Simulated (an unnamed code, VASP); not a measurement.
## One calculation of BN, two programs

```
B N
1.0
     2.55394    0.00000    0.00000
    -1.27697    2.21178    0.00000
     0.00000    0.00000    4.22685
B N
2 2
Direct
  0.66667 0.33333 0.02338
  0.33333 0.66667 0.49972
  0.66667 0.33333 0.62528
  0.33333 0.66667 0.12528
```

Alike in both runs: task single point; functional r2SCAN; k mesh 12 × 12 × 6; occupations gaussian, width 0.05 eV; no spin polarisation.

```csv
,VASP,unnamed code
version,VASP 6.6.1,unnamed code
potentials or method,"VASP PAW PBE potentials, release 64 (B_h, N_h)","scalar-relativistic, plane waves, PAW"
plane-wave cutoff (eV),1460,500
valence electrons in the cell,16,16
```

The unnamed code gave:

```
gap on the k mesh at the Fermi level (eV)                     : 6.07
least direct gap on the mesh (eV)                             : 8.64
pressure (GPa)                                                : -2.8
traceless stress, the component that is largest in VASP (GPa) : 1.34
rms of the force components (eV/Å)                            : 1.011
```

Question: Estimate VASP's values.

Answer: gap on the k mesh at the Fermi level (eV): 6.06; least direct gap on the mesh (eV): 8.64; pressure (GPa): -3.3; traceless stress, the component that is largest in VASP (GPa): 1.35; rms of the force components (eV/Å): 1.012.

VASP's potentials were made for PBE, not for r2SCAN. Atom by atom the forces differ by 0.002 eV/Å (rms over components). The functional is the same, so the differences come from potentials, cutoffs and numerics.

Cost of the runs:

- unnamed code: 12 s of wall time on 2 threads of an Intel Xeon at 2.5 GHz (Skylake/Cascade Lake), started by `dft run input.yaml --threads 2 --pin off --max-ram 5120MiB --backend cpu --events-out ev --progress --plain --runs-dir out`.

Each time is that of a single run on a host shared with other jobs, which can slow it. A run may also have computed things that aren't shown. The unnamed code was a development build. These times show the scale of the cost.
